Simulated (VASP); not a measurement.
# In3SbAs2 (Pmmn) in VASP: notebook

The runs below take In3SbAs2 through single point, with PBE.

Program: VASP 6.6.1. These are calculated values, not measurements. Logs are shortened: lines on timing, memory, paths and dates and some standing lists are left out, and cuts for length are marked.

## 1. The cell of the first run

The structure is orthorhombic, space group Pmmn (No. 59). The conventional cell has a = 5.841 Å, b = 5.931 Å, c = 8.799 Å, α = 90.00°, β = 90.00°, γ = 90.00°. In (site symmetry mm2) has 2 In at 2.88 to 3.02 Å and 4 Sb at 3.00 to 3.79 Å and 4 As at 3.03 to 3.77 Å within 3.8 Å. In (site symmetry mm2) has 2 In at 2.88 to 2.89 Å and 8 As at 2.96 to 3.74 Å within 3.8 Å. Within 3.9 Å of In (site symmetry mm2) lie 2 In at 2.89 to 3.02 Å and 4 As at 2.99 to 3.82 Å and 4 Sb at 3.04 to 3.73 Å. Sb (site symmetry mm2) has 2 As at 2.96 to 3.07 Å and 8 In at 3.00 to 3.79 Å within 3.9 Å. As (site symmetry mm2) has 1 As at 2.77 Å and 8 In at 2.96 to 3.82 Å and 1 Sb at 3.07 Å within 3.9 Å. Within 3.8 Å of As (site symmetry mm2) lie 1 As at 2.77 Å and 1 Sb at 2.96 Å and 8 In at 2.99 to 3.74 Å.

## 2. Single point, PBE

The input, INCAR:

```
PREC     = Accurate       # precision mode
ENCUT    = 520            # plane-wave cutoff, eV
EDIFF    = 1E-6           # SCF threshold, eV
ISMEAR   = 0              # smearing method
SIGMA    = 0.1            # smearing width, eV
LREAL    = F              # projectors in reciprocal space
LASPH    = T              # aspherical terms in the spheres
NELM     = 100            # most SCF steps
ALGO     = Normal         # electronic algorithm
ISIF     = 2              # what is computed and relaxed
LWAVE    = F              # write WAVECAR
LCHARG   = F              # write CHGCAR
GGA      = PE             # functional
NBANDS   = 66             # bands
```

The input, KPOINTS:

```
Automatic mesh
0
Gamma
  4 4 2
```

The input, POSCAR:

```
In3SbAs2
1.0
    5.8406517271      0.0000000000      0.0000000000
    0.0000000000      5.9307936133      0.0000000000
    0.0000000000      0.0000000000      8.7987492367
In Sb As
6 2 4
Direct
    0.0000000000      0.0000000000      0.6732895262
    0.0000000000      0.0000000000      0.0011668783
    0.0000000000      0.0000000000      0.3301775279
    0.5000000000      0.5000000000      0.6698224721
    0.5000000000      0.5000000000     -0.0011668783
    0.5000000000      0.5000000000      0.3267104738
    0.5000000000      0.0000000000      0.5946180841
    0.0000000000      0.5000000000      0.4053819159
    0.5000000000      0.0000000000      0.9436718375
    0.5000000000      0.0000000000      0.2586095631
    0.0000000000      0.5000000000      0.7413904369
    0.0000000000      0.5000000000      0.0563281625
```

Potentials or basis: VASP PAW PBE potentials, release 64 (In_d, Sb, As).

Launch:

```
$ cat potpaw_PBE.64/In_d/POTCAR potpaw_PBE.64/Sb/POTCAR potpaw_PBE.64/As/POTCAR > POTCAR
$ mpirun -np 1 vasp_std > vasp.out
```

OUTCAR:

```text
PREC = Accurate
   ENCUT = 520
   EDIFF = 1E-6
   ISMEAR = 0
   LREAL = F
   LASPH = T
   NELM = 100
   ISIF = 2
   GGA = PE

 ion  position               nearest neighbor table
   1  0.000  0.000  0.673-   2 2.88   7 3.00   7 3.00   3 3.02  11 3.03  11 3.03   8 3.79   8 3.79

   2  0.000  0.000  0.001-   1 2.88   3 2.89   9 2.96   9 2.96  12 3.00  12 3.00
   3  0.000  0.000  0.330-   2 2.89  10 2.99  10 2.99   1 3.02   8 3.04   8 3.04   7 3.73   7 3.73

   4  0.500  0.500  0.670-   5 2.89  11 2.99  11 2.99   6 3.02   7 3.04   7 3.04   8 3.73   8 3.73

   5  0.500  0.500  0.999-   6 2.88   4 2.89  12 2.96  12 2.96   9 3.00   9 3.00
   6  0.500  0.500  0.327-   5 2.88   8 3.00   8 3.00   4 3.02  10 3.03  10 3.03   7 3.79   7 3.79

   7  0.500  0.000  0.595-  10 2.96   1 3.00   1 3.00   4 3.04   4 3.04   9 3.07   3 3.73   3 3.73
                             6 3.79   6 3.79
   8  0.000  0.500  0.405-  11 2.96   6 3.00   6 3.00   3 3.04   3 3.04  12 3.07   4 3.73   4 3.73
                             1 3.79   1 3.79
   9  0.500  0.000  0.944-  10 2.77   2 2.96   2 2.96   5 3.00   5 3.00   7 3.07
  10  0.500  0.000  0.259-   9 2.77   7 2.96   3 2.99   3 2.99   6 3.03   6 3.03
  11  0.000  0.500  0.741-  12 2.77   8 2.96   4 2.99   4 2.99   1 3.03   1 3.03
  12  0.000  0.500  0.056-  11 2.77   5 2.96   5 2.96   2 3.00   2 3.00   8 3.07

  LATTYP: Found a simple orthorhombic cell.
 ALAT       =     5.8406517271
 B/A-ratio  =     1.0154335321
 C/A-ratio  =     1.5064670259

  Lattice vectors:

 A1 = (   5.8406517271,   0.0000000000,   0.0000000000)
 A2 = (   0.0000000000,   5.9307936133,   0.0000000000)
 A3 = (   0.0000000000,   0.0000000000,   8.7987492367)

Analysis of symmetry for initial positions (statically):
=====================================================================
 Subroutine PRICEL returns:
 Original cell was already a primitive cell.

 Routine SETGRP: Setting up the symmetry group for a
 simple orthorhombic supercell.

 Subroutine GETGRP returns: Found  8 space group operations
 (whereof  4 operations were pure point group operations)
 out of a pool of  8 trial point group operations.

The static configuration has the point symmetry C_2v.
 The point group associated with its full space group is D_2h.

Analysis of symmetry for dynamics (positions and initial velocities):
=====================================================================
 Subroutine PRICEL returns:
 Original cell was already a primitive cell.

 Routine SETGRP: Setting up the symmetry group for a
 simple orthorhombic supercell.

 Subroutine GETGRP returns: Found  8 space group operations
 (whereof  4 operations were pure point group operations)
 out of a pool of  8 trial point group operations.

The dynamic configuration has the point symmetry C_2v.
 The point group associated with its full space group is D_2h.

 Subroutine INISYM returns: Found  8 space group operations
 (whereof  4 operations are pure point group operations),
 and found     1 'primitive' translations

----------------------------------------------------------------------------------------

                                     Primitive cell

  volume of cell :     304.7860

  direct lattice vectors                    reciprocal lattice vectors
     5.840651727  0.000000000  0.000000000     0.171213770  0.000000000  0.000000000
     0.000000000  5.930793613  0.000000000     0.000000000  0.168611499  0.000000000
     0.000000000  0.000000000  8.798749237     0.000000000  0.000000000  0.113652517

  length of vectors
     5.840651727  5.930793613  8.798749237     0.171213770  0.168611499  0.113652517

  position of ions in fractional coordinates (direct lattice)
     0.000000000  0.000000000  0.673289526
     0.000000000  0.000000000  0.001166878
     0.000000000  0.000000000  0.330177528
     0.500000000  0.500000000  0.669822472
     0.500000000  0.500000000  0.998833122
     0.500000000  0.500000000  0.326710474
     0.500000000  0.000000000  0.594618084
     0.000000000  0.500000000  0.405381916
     0.500000000  0.000000000  0.943671837
     0.500000000  0.000000000  0.258609563
     0.000000000  0.500000000  0.741390437
     0.000000000  0.500000000  0.056328163

  ion indices of the primitive-cell ions
   primitive index   ion index
                 1           1
                 2           2
                 3           3
                 4           4
                 5           5
                 6           6
                 7           7
                 8           8
                 9           9
                10          10
                11          11
                12          12

----------------------------------------------------------------------------------------

 KPOINTS: Automatic mesh

Automatic generation of k-mesh.
 Grid dimensions read from file:
 generate k-points for:    4    4    2

 Generating k-lattice:

  Cartesian coordinates                     Fractional coordinates (reciprocal lattice)
     0.042803442  0.000000000  0.000000000     0.250000000  0.000000000  0.000000000
     0.000000000  0.042152875  0.000000000     0.000000000  0.250000000  0.000000000
     0.000000000  0.000000000  0.056826259     0.000000000  0.000000000  0.500000000

  Length of vectors
     0.042803442  0.042152875  0.056826259

  Shift w.r.t. Gamma in fractional coordinates (k-lattice)
     0.000000000  0.000000000  0.000000000

 Subroutine IBZKPT returns following result:
 ===========================================

 Found     18 irreducible k-points:

 Following reciprocal coordinates:
            Coordinates               Weight
  0.000000  0.000000  0.000000      1.000000
  0.250000  0.000000  0.000000      2.000000
  0.500000  0.000000  0.000000      1.000000
  0.000000  0.250000  0.000000      2.000000
  0.250000  0.250000  0.000000      4.000000
  0.500000  0.250000  0.000000      2.000000
[... 10 lines left out ...]
  0.250000  0.500000  0.500000      2.000000
  0.500000  0.500000  0.500000      1.000000
   k-points           NKPTS =     18   k-points in BZ     NKDIM =     18   number of bands    NBANDS=     66
   number of dos      NEDOS =    301   number of ions     NIONS =     12
   total plane-waves  NPLWV = 161280
   dimension x,y,z NGX =    48 NGY =   48 NGZ =   70
   dimension x,y,z NGXF=    96 NGYF=   96 NGZF=  140
   ions per type =               6   2   4
   NGX,Y,Z   is equivalent  to a cutoff of  13.66, 13.45, 13.23 a.u.
   NGXF,Y,Z  is equivalent  to a cutoff of  27.33, 26.91, 26.45 a.u.
 SYSTEM =  unknown system
   PREC   = accura    normal or accurate (medium, high low for compatibility)
   ISTART =      0    job   : 0-new  1-cont  2-samecut
   ICHARG =      2    charge: 1-file 2-atom 10-const
   ISPIN  =      1    spin polarized calculation?
   LNONCOLLINEAR =      F non collinear calculations
   LSORBIT =      F    spin-orbit coupling
   LASPH  =      T    aspherical Exc in radial PAW
   ENCUT  =  520.0 eV  38.22 Ry    6.18 a.u.  10.86 11.03 16.36*2*pi/ulx,y,z
   NELM   =    100;   NELMIN=  2; NELMDL= -5     # of ELM steps
   EDIFF  = 0.1E-05   stopping-criterion for ELM
   LREAL  =      F    real-space projection
   EDIFFG = 0.1E-04   stopping-criterion for IOM
   NSW    =      0    number of steps for IOM
   IBRION =     -1    ionic relax: 0-MD 1-quasi-New 2-CG
   NFREE  =      0    steps in history (QN), initial steepest desc. (CG)
   ISIF   =      2    stress and relaxation
   ISYM   =      2    0-nonsym 1-usesym 2-fastsym
   POTIM  = 0.5000    time-step for ionic-motion
   TEBEG  =    0.0;   TEEND  =   0.0 temperature during run
   PSTRESS=    0.0 pullay stress
   NELECT =     108.0000    total number of electrons
   NUPDOWN=      -1.0000    fix difference up-down
   EMIN   =  10.00;   EMAX   =-10.00  energy-range for DOS
   EFERMI =   0.00;   METHOD = LEGACY
   ISMEAR =     0;   SIGMA  =   0.10  broadening in eV -4-tet -1-fermi 0-gaus
   EFERMI_NEDOS =   21; number of points for ismear=-14 and -15
   IALGO  =     38    algorithm
   IMIX   =      4    mixing-type and parameters
     AMIX     =   0.40;   BMIX     =  1.00
     AMIX_MAG =   1.60;   BMIX_MAG =  1.00
  volume/ion in A,a.u.               =      25.40       171.40
  Fermi-wavevector in a.u.,A,eV,Ry     =   1.158469  2.189189 18.259703  1.342050
  Thomas-Fermi vector in A             =   2.295071
   LORBIT       =      0    0 simple, 1 ext, 2 COOP (PROOUT), +10 PAW based schemes
   GGA     = PE    functional components
   LHFCALC =     F    Hartree Fock is set to
   AEXX    =    0.0000 exact exchange contribution
   IVDW    =     0    specifies the selected vdW correction
   LEPSILON=     F    determine dielectric tensor
   LRPA    =     F    only Hartree local field effects (RPA)
 non-spin polarized calculation
 Gauss-broadening in eV      SIGMA  =   0.10
  energy-cutoff  :      520.00
  volume of cell :      304.79
 maximum number of plane-waves:      8235
 NGX is ok and might be reduce to    48

 number of electron     107.9999986 magnetization

 Free energy of the ion-electron system (eV)
  ---------------------------------------------------
  ext. energy  EPLUGINS =         0.00000000
  ---------------------------------------------------
  free energy    TOTEN  =       -42.32213535 eV

  energy without entropy =      -42.31009166  energy(sigma->0) =      -42.31611350

 E-fermi :   6.4907     XC(G=0): -10.0157

 val. band max:        6.4698633454   @ k =   0.2500   0.5000   0.0000
 cond. band min:       6.6316747487   @ k =   0.5000   0.0000   0.5000
 fundamental gap:      0.1618114033
 Fermi energy:         6.4907300341

 k-point     1 :       0.0000    0.0000    0.0000
  band No.  band energies     occupation
      1      -8.5132      2.00000
      2      -8.4821      2.00000
      3      -8.2155      2.00000
      4      -8.1358      2.00000
      5      -8.1247      2.00000
      6      -8.1216      2.00000
[... 1231 lines left out ...]
     65       8.8514      0.00000
     66       8.8799      0.00000

------------------------ aborting loop because EDIFF is reached ----------------------------------------

  FORCE on cell =-STRESS in cart. coord.  units (eV):
  Direction    XX          YY          ZZ          XY          YZ          ZX
  --------------------------------------------------------------------------------------
  -------------------------------------------------------------------------------------
  Total        0.1690581     -0.1941916     -0.0506679      0.0000000      0.0000000      0.0000000
  in kB        0.8886925     -1.0208123     -0.2663472      0.0000000      0.0000000      0.0000000
  external PRESSURE =      -0.1328223 kB  Pullay stress =       0.0000000 kB

 VOLUME and BASIS-vectors are now :
 -----------------------------------------------------------------------------
  energy-cutoff  :      520.00
  volume of cell :      304.79
      direct lattice vectors                 reciprocal lattice vectors
     5.840651727  0.000000000  0.000000000     0.171213770  0.000000000  0.000000000
     0.000000000  5.930793613  0.000000000     0.000000000  0.168611499  0.000000000
     0.000000000  0.000000000  8.798749237     0.000000000  0.000000000  0.113652517

 POSITION                                       TOTAL-FORCE (eV/Angst)
 -----------------------------------------------------------------------------------
      0.00000      0.00000      5.92411         0.000000      0.000000      0.002498
      0.00000      0.00000      0.01027         0.000000      0.000000      0.004415
      0.00000      0.00000      2.90515         0.000000      0.000000      0.006356
      2.92033      2.96540      5.89360         0.000000      0.000000     -0.006356
      2.92033      2.96540      8.78848         0.000000      0.000000     -0.004415
      2.92033      2.96540      2.87464         0.000000      0.000000     -0.002498
      2.92033      0.00000      5.23190         0.000000      0.000000     -0.007069
      0.00000      2.96540      3.56685         0.000000      0.000000      0.007069
      2.92033      0.00000      8.30313         0.000000      0.000000      0.002552
      2.92033      0.00000      2.27544         0.000000      0.000000      0.001824
      0.00000      2.96540      6.52331         0.000000      0.000000     -0.001824
      0.00000      2.96540      0.49562         0.000000      0.000000     -0.002552
 -----------------------------------------------------------------------------------
    total drift:                                0.000000     -0.000000      0.000000

  FREE ENERGIE OF THE ION-ELECTRON SYSTEM (eV)
  ---------------------------------------------------
  free  energy   TOTEN  =       -42.3221353454 eV

  energy  without entropy=      -42.3100916569  energy(sigma->0) =      -42.31611350
```

Run time: 7.3 min. Hardware: 1 thread of Intel Xeon 8481C, shared host; peak memory 0.57 GiB.

What came out:

```
Free energy            : -42.3221 eV
Pressure               : 0.0 GPa
Largest force          : 0.007 eV/Å
Band gap on the k mesh : zero (bands 54 and 55 overlap by 2.70 eV)
```

Forces on the atoms (eV/Å):
```
In   0.000  0.000  0.002
In   0.000  0.000  0.004
In   0.000  0.000  0.006
In   0.000  0.000 -0.006
In   0.000  0.000 -0.004
In   0.000  0.000 -0.002
Sb   0.000  0.000 -0.007
Sb   0.000  0.000  0.007
As   0.000  0.000  0.003
As   0.000  0.000  0.002
As   0.000  0.000 -0.002
As   0.000  0.000 -0.003
```

Stress tensor (GPa, compression positive):
```
 0.09  0.00  0.00
 0.00 -0.10  0.00
 0.00  0.00 -0.03
```

Caveat: spin-orbit coupling is left out, which moves the levels of the heavy elements.

## 3. Single point, PBE

This run uses another cell than the first one, of 26.27 Å³/atom.

The input, INCAR:

```
SYSTEM = In3SbAs2
PREC = Accurate
ENCUT = 520
EDIFF = 1E-7
ISMEAR = 0
SIGMA = 0.1
LREAL = .FALSE.
LASPH = .TRUE.
NELM = 80
ALGO = Fast
ISIF = 2
LWAVE = .FALSE.
LCHARG = .FALSE.
GGA = PE
NBANDS = 66
KPAR = 4
```

The input, KPOINTS:

```
Automatic mesh
0
G
  8 8 4
  0 0 0
```

The input, POSCAR:

```
In3SbAs2
1.0
    5.5328681963      0.0000000000      0.0000000000
    0.0000000000      5.5359920358      0.0000000000
    0.0000000000      0.0000000000     10.2919242784
In Sb As
6 2 4
Direct
    0.0000000000      0.0000000000      0.6815385641
    0.0000000000      0.0000000000      0.0005359435
    0.0000000000      0.0000000000      0.3191133957
    0.5000000000      0.5000000000      0.6808866043
    0.5000000000      0.5000000000      0.9994640565
    0.5000000000      0.5000000000      0.3184614359
    0.5000000000      0.0000000000      0.5585362965
    0.0000000000      0.5000000000      0.4414637035
    0.5000000000      0.0000000000      0.9622801706
    0.5000000000      0.0000000000      0.2102100711
    0.0000000000      0.5000000000      0.7897899289
    0.0000000000      0.5000000000      0.0377198294
```

Potentials or basis: VASP PAW PBE potentials, release 64 (In_d, Sb, As).

Launch:

```
$ cat potpaw_PBE.64/In_d/POTCAR potpaw_PBE.64/Sb/POTCAR potpaw_PBE.64/As/POTCAR > POTCAR
$ mpirun -np 4 vasp_std > vasp.out
```

Run time: 6.7 min. Hardware: 4 MPI ranks of Oxide Virtual Turin-like, shared host; peak memory 1.2 GiB.

The run converged. Its results:

- Free energy: -42.2283 eV
- Pressure: 0.0 GPa
- Largest force: 0.028 eV/Å
- Band gap on the k mesh: zero (bands 54 and 55 overlap by 2.82 eV)

Forces on the atoms (eV/Å):
```
In   0.000  0.000 -0.003
In   0.000  0.000  0.000
In   0.000  0.000  0.002
In   0.000  0.000 -0.002
In   0.000  0.000  0.000
In   0.000  0.000  0.003
Sb   0.000  0.000 -0.007
Sb   0.000  0.000  0.007
As   0.000  0.000 -0.028
As   0.000  0.000  0.026
As   0.000  0.000 -0.026
As   0.000  0.000  0.028
```

Levels at points of the mesh, in eV from the Fermi level:
| k point | band 52 | band 53 | band 54 | band 55 | band 56 | band 57 |
| --- | --- | --- | --- | --- | --- | --- |
| (0.00, 0.00, 0.00) | -1.58 | -0.91 | -0.90 | -0.76 | -0.66 | -0.66 |
| (0.50, 0.00, 0.00) | -1.49 | 0.13 | 0.13 | 0.57 | 0.57 | 0.98 |
| (0.00, 0.50, 0.00) | -1.49 | 0.14 | 0.14 | 0.56 | 0.56 | 0.99 |
| (0.50, 0.50, 0.00) | -0.56 | 1.82 | 1.82 | 2.00 | 2.00 | 2.19 |
| (0.00, 0.00, 0.50) | -1.22 | -1.06 | -1.05 | -0.83 | -0.82 | -0.56 |
| (0.50, 0.00, 0.50) | -1.33 | -0.63 | -0.63 | 0.83 | 0.83 | 0.93 |
| (0.00, 0.50, 0.50) | -1.32 | -0.62 | -0.62 | 0.82 | 0.82 | 0.93 |
| (0.50, 0.50, 0.50) | -0.14 | 0.86 | 0.86 | 2.21 | 2.21 | 2.36 |

Caveat: spin-orbit coupling is left out, which moves the levels of the heavy elements.

The gap in the log of VASP goes by the Fermi energy; the results here count the filled bands.